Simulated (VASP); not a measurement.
A run of VASP 6.6.1 is set up as follows.

Contents of INCAR:

```
SYSTEM = Al3Cu2
PREC = Accurate ; ENCUT = 520
EDIFF = 1E-6 ; ISMEAR = 0
SIGMA = 0.1 ; LREAL = .False.
LASPH = .True. ; NELM = 100
ALGO = Normal ; ISIF = 2
LWAVE = .False. ; LCHARG = .True.
GGA = PE ; LELF = .True.
LVHAR = .True. ; NBANDS = 24
```

KPOINTS

```
Automatic mesh
0
Gamma
  8 8 8
  0 0 0
```

POSCAR

```
Al3Cu2
1.0
    4.5152491019      0.0000000000      0.0000000000
    0.0000000000      4.5152491019      0.0000000000
    0.0000000000      0.0000000000      4.5152491019
Al Cu
3 2
Direct
    0.5000000000      0.0000000000      0.0000000000
    0.0000000000      0.5000000000      0.0000000000
    0.0000000000      0.0000000000      0.5000000000
    0.5000000000      0.5000000000      0.5000000000
    0.0000000000      0.0000000000      0.0000000000
```

Potentials or basis: VASP PAW PBE potentials, release 64 (Al, Cu).

Run with:

```bash
$ cat potpaw_PBE.64/Al/POTCAR potpaw_PBE.64/Cu/POTCAR > POTCAR
$ mpirun -np 1 vasp_std > vasp.out
```

Problem. Predict the pressure.

Solution. 0.0 GPa.

Problem. Estimate the band gap on the k mesh.

Solution. Zero (an odd number of electrons rules out a gap without spin polarisation).

Timing: the PBE single point behind this (5 atoms in its input) took 54 s (wall time) on one MPI rank of Intel Xeon Platinum 8488C (Sapphire Rapids). The host was shared with other jobs, which can slow a run.
